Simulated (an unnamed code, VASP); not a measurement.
## Ta2Sn in VASP and in the unnamed code

INCAR

```
PREC = Accurate
ENCUT = 520
EDIFF = 1E-7
ISMEAR = 0
SIGMA = 0.1
LREAL = F
LASPH = T
NELM = 60
ALGO = Normal
ISIF = 2
LWAVE = F
LCHARG = F
GGA = PE
NBANDS = 25
```

KPOINTS

```
Automatic mesh
0
Gamma
  6 6 6
```

File POSCAR:

```
Ta2Sn
1.0
    4.6348235700      0.0000000000      0.0000000000
   -2.3174117800      4.0138749500      0.0000000000
    0.0000000000      0.0000000000      3.2415272900
Ta Sn
2 1
Direct
    0.3333333300      0.6666666700      0.4199999900
    0.6666666700      0.3333333300      0.5800000100
    0.0000000000      0.0000000000      0.0000000000
```

Input for the unnamed code:

```yaml
crystal:
  lattice:
    - [4.63482357, 0.0, 0.0]
    - [-2.31741178, 4.01387495, 0.0]
    - [0.0, 0.0, 3.24152729]
  atoms:
    - { symbol: Ta, position: [0.33333333, 0.66666667, 0.41999999] }
    - { symbol: Ta, position: [0.66666667, 0.33333333, 0.58000001] }
    - { symbol: Sn, position: [0.0, 0.0, 0.0] }
basis:
  ecutwfc: 420
kpoints:
  mp_grid: { grid: [6, 6, 6] }
hamiltonian:
  xc: pbe
scf:
  occupations: { method: gaussian, width: 0.1 }
  lower_state_search: "off"
output:
  forces: true
  stress: true
  eigenvalues: true
```

Change from the starting cell: species swapped into the TmCd2 type (P-3m1, No. 164).

Alike in both runs: task single point; functional PBE; k mesh 6 × 6 × 6; occupations gaussian, width 0.1 eV; no spin polarisation.

|  | VASP | unnamed code |
| --- | --- | --- |
| version | VASP 6.6.1 | unnamed code |
| potentials or method | VASP PAW PBE potentials, release 64 (Ta_pv, Sn_d) | scalar-relativistic, plane waves, PAW |
| plane-wave cutoff (eV) | 520 | 420 |
| valence electrons in the cell | 36 | 40 |

The unnamed code gave:

```
gap on the k mesh at the Fermi level (eV)                     : none
pressure (GPa)                                                : -1.5
traceless stress, the component that is largest in VASP (GPa) : -11.60
rms of the force components (eV/Å)                            : 0.684
```

Problem. What did VASP give for the same quantities?

Solution. gap on the k mesh at the Fermi level (eV): none; pressure (GPa): -1.4; traceless stress, the component that is largest in VASP (GPa): -11.62; rms of the force components (eV/Å): 0.685.

Atom by atom the forces differ by 0.001 eV/Å (rms over components). A gap of «none» marks a metal or a gap that the smearing closes. With one functional, cell and mesh, what is left measures potentials, basis and numerics. VASP's potentials hold 36 valence electrons a cell and the unnamed code's 40, so a difference there can come from the potentials and not from the codes.

Spin-orbit coupling is off throughout.

Cost of the runs:

- unnamed code: 4.6 s of wall time on 1 thread of an Intel Xeon at 2.5 GHz (Skylake/Cascade Lake), started by `dft run input.yaml --threads 1 --pin off --max-ram 2560MiB --backend cpu --events-out ev --progress --plain --runs-dir out`.

Each run was timed once on a host shared with other jobs, which can slow it. A time includes anything else that the run computed. The unnamed code was a development build. These times show the scale of the cost.
